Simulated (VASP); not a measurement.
# TiCo (Pm-3m) in VASP: a series of runs

TiCo is run at these levels: PBEsol; tasks: single point, relaxation of cell and atoms.

All numbers are computed with VASP 6.6.1; they aren't measurements. Logs are shortened: lines on timing, memory, paths and dates and some standing lists are left out, and cuts for length are marked.

## Step 1: The cell of the first run

The structure is cubic, space group Pm-3m (No. 221). The conventional cell has a = 2.939 Å, b = 2.939 Å, c = 2.939 Å, α = 90.00°, β = 90.00°, γ = 90.00°. Ti (site symmetry m-3m) has 8 Co at 2.55 Å and 6 Ti at 2.94 Å within 3.4 Å. Co (site symmetry m-3m) has 8 Ti at 2.55 Å and 6 Co at 2.94 Å within 3.4 Å.

## Step 2: Single point, PBEsol, collinear spin, ferrimagnetic start

File INCAR:

```
PREC = Accurate
ENCUT = 600
EDIFF = 1E-6
ISMEAR = -1
SIGMA = 0.05
LREAL = F
LASPH = T
NELM = 200
ALGO = Normal
ISIF = 2
LWAVE = F
LCHARG = T
ISPIN = 2
MAGMOM = -1 2
LORBIT = 11
LMAXMIX = 4
GGA = PS
LELF = T
LVHAR = T
NBANDS = 22
GGA_COMPAT = F
```

File KPOINTS:

```
regular mesh
0
Gamma
  14 14 14
```

File POSCAR:

```
TiCo
1.0
    2.9388367550      0.0000000000      0.0000000000
    0.0000000000      2.9388367550      0.0000000000
    0.0000000000      0.0000000000      2.9388367550
Ti Co
1 1
Direct
    0.0000000000      0.0000000000      0.0000000000
    0.5000000000      0.5000000000      0.5000000000
```

Potentials or basis: VASP PAW PBE potentials, release 64 (Ti_sv, Co).

The run is started by

```sh
> cat potpaw_PBE.64/Ti_sv/POTCAR potpaw_PBE.64/Co/POTCAR > POTCAR
> mpirun -np 1 vasp_std > vasp.out
```

OUTCAR:

```text
PREC = Accurate
   ENCUT = 600
   EDIFF = 1E-6
   ISMEAR = -1
   LREAL = F
   LASPH = T
   NELM = 200
   ISIF = 2
   ISPIN = 2
   LORBIT = 11
   GGA = PS

 ion  position               nearest neighbor table
   1  0.000  0.000  0.000-   2 2.55   2 2.55   2 2.55   2 2.55   2 2.55   2 2.55   2 2.55   2 2.55

   2  0.500  0.500  0.500-   1 2.55   1 2.55   1 2.55   1 2.55   1 2.55   1 2.55   1 2.55   1 2.55

  LATTYP: Found a simple cubic cell.
 ALAT       =     2.9388367550

  Lattice vectors:

 A1 = (   2.9388367550,   0.0000000000,   0.0000000000)
 A2 = (   0.0000000000,   2.9388367550,   0.0000000000)
 A3 = (   0.0000000000,   0.0000000000,   2.9388367550)

Analysis of symmetry for initial positions (statically):
=====================================================================
 Subroutine PRICEL returns:
 Original cell was already a primitive cell.

 Routine SETGRP: Setting up the symmetry group for a
 simple cubic supercell.

 Subroutine GETGRP returns: Found 48 space group operations
 (whereof 48 operations were pure point group operations)
 out of a pool of 48 trial point group operations.

The static configuration has the point symmetry O_h .

Analysis of symmetry for dynamics (positions and initial velocities):
=====================================================================
 Subroutine PRICEL returns:
 Original cell was already a primitive cell.

 Routine SETGRP: Setting up the symmetry group for a
 simple cubic supercell.

 Subroutine GETGRP returns: Found 48 space group operations
 (whereof 48 operations were pure point group operations)
 out of a pool of 48 trial point group operations.

The dynamic configuration has the point symmetry O_h .

Analysis of structural, dynamic, and magnetic symmetry:
=====================================================================
 Subroutine PRICEL returns:
 Original cell was already a primitive cell.

 Routine SETGRP: Setting up the symmetry group for a
 simple cubic supercell.

 Subroutine GETGRP returns: Found 48 space group operations
 (whereof 48 operations were pure point group operations)
 out of a pool of 48 trial point group operations.

The overall configuration has the point symmetry O_h .

 Subroutine INISYM returns: Found 48 space group operations
 (whereof 48 operations are pure point group operations),
 and found     1 'primitive' translations

----------------------------------------------------------------------------------------

                                     Primitive cell

  volume of cell :      25.3820

  direct lattice vectors                    reciprocal lattice vectors
     2.938836755  0.000000000  0.000000000     0.340270686  0.000000000  0.000000000
     0.000000000  2.938836755  0.000000000     0.000000000  0.340270686  0.000000000
     0.000000000  0.000000000  2.938836755     0.000000000  0.000000000  0.340270686

  length of vectors
     2.938836755  2.938836755  2.938836755     0.340270686  0.340270686  0.340270686

  position of ions in fractional coordinates (direct lattice)
     0.000000000  0.000000000  0.000000000
     0.500000000  0.500000000  0.500000000

  ion indices of the primitive-cell ions
   primitive index   ion index
                 1           1
                 2           2

----------------------------------------------------------------------------------------

 KPOINTS: regular mesh

Automatic generation of k-mesh.
 Grid dimensions read from file:
 generate k-points for:   14   14   14

 Generating k-lattice:

  Cartesian coordinates                     Fractional coordinates (reciprocal lattice)
     0.024305049  0.000000000  0.000000000     0.071428571  0.000000000  0.000000000
     0.000000000  0.024305049  0.000000000     0.000000000  0.071428571  0.000000000
     0.000000000  0.000000000  0.024305049     0.000000000  0.000000000  0.071428571

  Length of vectors
     0.024305049  0.024305049  0.024305049

  Shift w.r.t. Gamma in fractional coordinates (k-lattice)
     0.000000000  0.000000000  0.000000000

 Subroutine IBZKPT returns following result:
 ===========================================

 Found    120 irreducible k-points:

 Following reciprocal coordinates:
            Coordinates               Weight
  0.000000  0.000000  0.000000      1.000000
  0.071429  0.000000  0.000000      6.000000
  0.142857  0.000000  0.000000      6.000000
  0.214286  0.000000  0.000000      6.000000
  0.285714  0.000000  0.000000      6.000000
  0.357143  0.000000  0.000000      6.000000
[... 16 lines left out ...]
  0.285714  0.214286  0.000000     24.000000
  0.357143  0.214286  0.000000     24.000000
 [... further k-points ...]
   k-points           NKPTS =    120   k-points in BZ     NKDIM =    120   number of bands    NBANDS=     22
   number of dos      NEDOS =    301   number of ions     NIONS =      2
   total plane-waves  NPLWV =  13824
   dimension x,y,z NGX =    24 NGY =   24 NGZ =   24
   dimension x,y,z NGXF=    48 NGYF=   48 NGZF=   48
   ions per type =               1   1
   NGX,Y,Z   is equivalent  to a cutoff of  13.58, 13.58, 13.58 a.u.
   NGXF,Y,Z  is equivalent  to a cutoff of  27.15, 27.15, 27.15 a.u.
 SYSTEM =  unknown system
   PREC   = accura    normal or accurate (medium, high low for compatibility)
   ISTART =      0    job   : 0-new  1-cont  2-samecut
   ICHARG =      2    charge: 1-file 2-atom 10-const
   ISPIN  =      2    spin polarized calculation?
   LNONCOLLINEAR =      F non collinear calculations
   LSORBIT =      F    spin-orbit coupling
   LASPH  =      T    aspherical Exc in radial PAW
   ENCUT  =  600.0 eV  44.10 Ry    6.64 a.u.   5.87  5.87  5.87*2*pi/ulx,y,z
   NELM   =    200;   NELMIN=  2; NELMDL= -5     # of ELM steps
   EDIFF  = 0.1E-05   stopping-criterion for ELM
   LREAL  =      F    real-space projection
   EDIFFG = 0.1E-04   stopping-criterion for IOM
   NSW    =      0    number of steps for IOM
   IBRION =     -1    ionic relax: 0-MD 1-quasi-New 2-CG
   NFREE  =      0    steps in history (QN), initial steepest desc. (CG)
   ISIF   =      2    stress and relaxation
   ISYM   =      2    0-nonsym 1-usesym 2-fastsym
   POTIM  = 0.5000    time-step for ionic-motion
   TEBEG  =    0.0;   TEEND  =   0.0 temperature during run
   PSTRESS=    0.0 pullay stress
   NELECT =      21.0000    total number of electrons
   NUPDOWN=      -1.0000    fix difference up-down
   EMIN   =  10.00;   EMAX   =-10.00  energy-range for DOS
   EFERMI =   0.00;   METHOD = LEGACY
   ISMEAR =    -1;   SIGMA  =   0.05  broadening in eV -4-tet -1-fermi 0-gaus
   EFERMI_NEDOS =   21; number of points for ismear=-14 and -15
   IALGO  =     38    algorithm
   IMIX   =      4    mixing-type and parameters
     AMIX     =   0.40;   BMIX     =  1.00
     AMIX_MAG =   1.60;   BMIX_MAG =  1.00
  volume/ion in A,a.u.               =      12.69        85.64
  Fermi-wavevector in a.u.,A,eV,Ry     =   1.536877  2.904277 32.136841  2.361991
  Thomas-Fermi vector in A             =   2.643464
   LORBIT       =     11    0 simple, 1 ext, 2 COOP (PROOUT), +10 PAW based schemes
   GGA     = PS    functional components
   LHFCALC =     F    Hartree Fock is set to
   AEXX    =    0.0000 exact exchange contribution
   IVDW    =     0    specifies the selected vdW correction
   LEPSILON=     F    determine dielectric tensor
   LRPA    =     F    only Hartree local field effects (RPA)
 spin polarized calculation
  energy-cutoff  :      600.00
  volume of cell :       25.38
 maximum number of plane-waves:       876
 NGX is ok and might be reduce to    24

 number of electron      21.0000006 magnetization       0.5770984

 Free energy of the ion-electron system (eV)
  ---------------------------------------------------
  ext. energy  EPLUGINS =         0.00000000
  ---------------------------------------------------
  free energy    TOTEN  =       -16.91015439 eV

  energy without entropy =      -16.89106813  energy(sigma->0) =      -16.90061126

 E-fermi :  10.4095     XC(G=0): -12.9925

 val. band max:       10.4083064401   @ k =   0.4286   0.3571   0.2143
 cond. band min:      10.4110463622   @ k =   0.5000   0.4286   0.3571
 fundamental gap:      0.0027399221
 Fermi energy:        10.4095484111

 spin component 1

 k-point     1 :       0.0000    0.0000    0.0000
  band No.  band energies     occupation
      1     -46.4639      1.00000
      2     -22.6403      1.00000
      3     -22.6403      1.00000
      4     -22.6403      1.00000
      5       2.4993      1.00000
      6       6.1389      1.00000
[... 14 lines left out ...]
     21      30.7295      0.00000
     22      31.6871      0.00000

 k-point     2 :       0.0714    0.0000    0.0000
  band No.  band energies     occupation
      1     -46.4619      1.00000
      2     -22.6586      1.00000
      3     -22.6391      1.00000
      4     -22.6391      1.00000
      5       2.6053      1.00000
      6       6.1838      1.00000
[... 542 lines left out ...]
 k-point    24 :       0.3571    0.2143    0.0000
  band No.  band energies     occupation
      1     -46.4174      1.00000
      2     -22.9131      1.00000
      3     -22.7501      1.00000
      4     -22.6066      1.00000
      5       5.3234      1.00000
      6       6.7903      1.00000
[... 14 lines left out ...]
     21      28.9124      0.00000
     22      30.6448      0.00000

 [... further k-points ...]

 spin component 2

 k-point     1 :       0.0000    0.0000    0.0000
  band No.  band energies     occupation
      1     -46.4622      1.00000
      2     -22.6394      1.00000
      3     -22.6394      1.00000
      4     -22.6394      1.00000
      5       2.5178      1.00000
      6       6.5350      1.00000
[... 14 lines left out ...]
     21      30.8447      0.00000
     22      31.6449      0.00000

 k-point     2 :       0.0714    0.0000    0.0000
  band No.  band energies     occupation
      1     -46.4602      1.00000
      2     -22.6577      1.00000
      3     -22.6381      1.00000
      4     -22.6381      1.00000
      5       2.6239      1.00000
      6       6.5850      1.00000
[... 542 lines left out ...]
 k-point    24 :       0.3571    0.2143    0.0000
  band No.  band energies     occupation
      1     -46.4155      1.00000
      2     -22.9135      1.00000
      3     -22.7497      1.00000
      4     -22.6056      1.00000
      5       5.3885      1.00000
      6       7.1145      1.00000
[... 14 lines left out ...]
     21      28.8824      0.00000
     22      30.7076      0.00000

 [... further k-points ...]
[... 5 lines left out ...]
  --------------------------------------------------------------------------------------
  -------------------------------------------------------------------------------------
  Total       -0.1324377     -0.1324377     -0.1324377      0.0000000      0.0000000      0.0000000
  in kB       -8.3597999     -8.3597999     -8.3597999      0.0000000      0.0000000      0.0000000
  external PRESSURE =      -8.3597999 kB  Pullay stress =       0.0000000 kB

 VOLUME and BASIS-vectors are now :
 -----------------------------------------------------------------------------
  energy-cutoff  :      600.00
  volume of cell :       25.38
      direct lattice vectors                 reciprocal lattice vectors
     2.938836755  0.000000000  0.000000000     0.340270686  0.000000000  0.000000000
     0.000000000  2.938836755  0.000000000     0.000000000  0.340270686  0.000000000
     0.000000000  0.000000000  2.938836755     0.000000000  0.000000000  0.340270686

 POSITION                                       TOTAL-FORCE (eV/Angst)
 -----------------------------------------------------------------------------------
      0.00000      0.00000      0.00000         0.000000      0.000000      0.000000
      1.46942      1.46942      1.46942         0.000000      0.000000      0.000000
 -----------------------------------------------------------------------------------
    total drift:                                0.000000      0.000000     -0.000000

  FREE ENERGIE OF THE ION-ELECTRON SYSTEM (eV)
  ---------------------------------------------------
  free  energy   TOTEN  =       -16.9101543904 eV

  energy  without entropy=      -16.8910681299  energy(sigma->0) =      -16.90061126

 total charge

# of ion       s       p       d       tot
------------------------------------------
    1        2.260   6.197   1.901  10.358
    2        0.542   0.480   7.355   8.377
--------------------------------------------------
tot          2.802   6.678   9.256  18.735

 magnetization (x)

# of ion       s       p       d       tot
------------------------------------------
    1       -0.002  -0.007  -0.001  -0.010
    2        0.022  -0.002   0.590   0.609
--------------------------------------------------
tot          0.020  -0.009   0.589   0.599
```

Run time: 3.6 min. Hardware: 1 thread of Oxide Virtual Turin-like, shared host; peak memory 0.21 GiB.

Results:

- Free energy: -16.9102 eV
- Pressure: -0.8 GPa
- Net moment: 0.58 μB per cell
- Site moments: Ti -0.01; Co +0.61 μB
- Valence electrons inside the program's atomic spheres: Ti 10.36; Co 8.38

Caveat: the PAW data sets were made with another functional, which shifts forces and pressure a little.

## Step 3: Relaxation of cell and atoms, PBEsol, collinear spin, ferrimagnetic start

This run uses another cell than the first one, of 13.31 Å³/atom.

File INCAR:

```
SYSTEM = TiCo
  PREC = Accurate
  ENCUT = 600
  EDIFF = 1E-7
  ISMEAR = -1
  SIGMA = 0.05
  LREAL = .False.
  LASPH = .True.
  NELM = 200
  ALGO = Normal
  ISIF = 3
  LWAVE = .False.
  LCHARG = .False.
  ISPIN = 2
  MAGMOM = -1 2
  LORBIT = 11
  LMAXMIX = 4
  GGA = PS
  IBRION = 2
  NSW = 70
  EDIFFG = -0.005
  GGA_COMPAT = .False.
  NELMIN = 4
```

File KPOINTS:

```
Automatic mesh
0
Gamma
  14 14 14
  0 0 0
```

File POSCAR:

```
TiCo
1.0
    2.9861109900      0.0000000000      0.0000000000
    0.0000000000      2.9861109900      0.0000000000
    0.0000000000      0.0000000000      2.9861109900
Ti Co
1 1
Direct
    0.0000000000      0.0000000000      0.0000000000
    0.5000000000      0.5000000000      0.5000000000
```

Potentials or basis: VASP PAW PBE potentials, release 64 (Ti_sv, Co).

The run is started by

```sh
> cat potpaw_PBE.64/Ti_sv/POTCAR potpaw_PBE.64/Co/POTCAR > POTCAR
> mpirun -np 1 vasp_std > vasp.out
```

Run time: 11 min. Hardware: 1 thread of Oxide Virtual Turin-like, shared host; peak memory 0.2 GiB.

Results (log left out):

```
Free energy                                           : -16.9112 eV
Relaxed volume                                        : 12.64 Å³/atom
Relaxed cell                                          : a = 2.935 Å, b = 2.935 Å, c = 2.935 Å, α = 90.00°, β = 90.00°, γ = 90.00°
Space group after relaxing (to 0.1 Å)                 : Pm-3m (No. 221)
Energy gained by relaxing                             : 18.3 meV/atom
Ionic steps                                           : 3
Pressure after relaxing                               : 0.0 GPa
Net moment                                            : 0.57 μB per cell
Site moments                                          : Ti -0.01; Co +0.60 μB
Valence electrons inside the program's atomic spheres : Ti 10.36; Co 8.38
```

Step by step:
| step | energy change (eV) | largest force (eV/Å) | pressure (GPa) | volume (Å³) |
| --- | --- | --- | --- | --- |
| 1 | 0.0000 | 0.0000 | -8.22 | 26.63 |
| 2 | -0.0011 | 0.0000 | 9.94 | 24.08 |
| 3 | -0.0367 | 0.0000 | -0.03 | 25.29 |

Final structure:
```xyz
2
Lattice="2.9353 0.0000 0.0000 0.0000 2.9353 0.0000 0.0000 0.0000 2.9353" Properties=species:S:1:pos:R:3 pbc="T T T"
Ti    0.0000    0.0000    0.0000
Co    1.4676    1.4676    1.4676
```

Levels at points of the mesh, in eV from the Fermi level:
Spin up:
| k point | band 7 | band 8 | band 9 | band 10 | band 11 | band 12 | band 13 | band 14 | band 15 |
| --- | --- | --- | --- | --- | --- | --- | --- | --- | --- |
| (0.00, 0.00, 0.00) | -4.29 | -1.80 | -1.80 | -1.80 | 0.61 | 0.61 | 2.87 | 2.87 | 2.87 |
| (0.50, 0.00, 0.00) | -2.97 | -1.90 | -1.90 | -1.39 | -0.86 | -0.28 | 0.66 | 0.66 | 2.35 |
| (0.50, 0.50, 0.00) | -2.77 | -2.77 | -1.17 | -0.53 | 0.69 | 0.69 | 1.21 | 2.67 | 2.67 |
| (0.50, 0.50, 0.50) | -2.77 | -2.27 | -2.27 | -2.27 | -1.14 | -1.14 | 3.37 | 3.37 | 7.36 |
Spin down:
| k point | band 6 | band 7 | band 8 | band 9 | band 10 | band 11 | band 12 | band 13 | band 14 | band 15 |
| --- | --- | --- | --- | --- | --- | --- | --- | --- | --- | --- |
| (0.00, 0.00, 0.00) | -3.90 | -3.90 | -1.43 | -1.43 | -1.43 | 0.96 | 0.96 | 2.94 | 2.94 | 2.94 |
| (0.50, 0.00, 0.00) | -3.93 | -2.25 | -1.50 | -1.50 | -0.96 | -0.91 | 0.43 | 0.67 | 0.67 | 2.37 |
| (0.50, 0.50, 0.00) | -3.92 | -2.47 | -2.47 | -0.28 | 0.11 | 0.70 | 0.70 | 1.34 | 2.81 | 2.81 |
| (0.50, 0.50, 0.50) | -2.44 | -2.44 | -2.25 | -2.25 | -2.25 | -0.24 | -0.24 | 3.34 | 3.34 | 7.55 |

Caveat: the PAW data sets were made with another functional, which shifts forces and pressure a little.
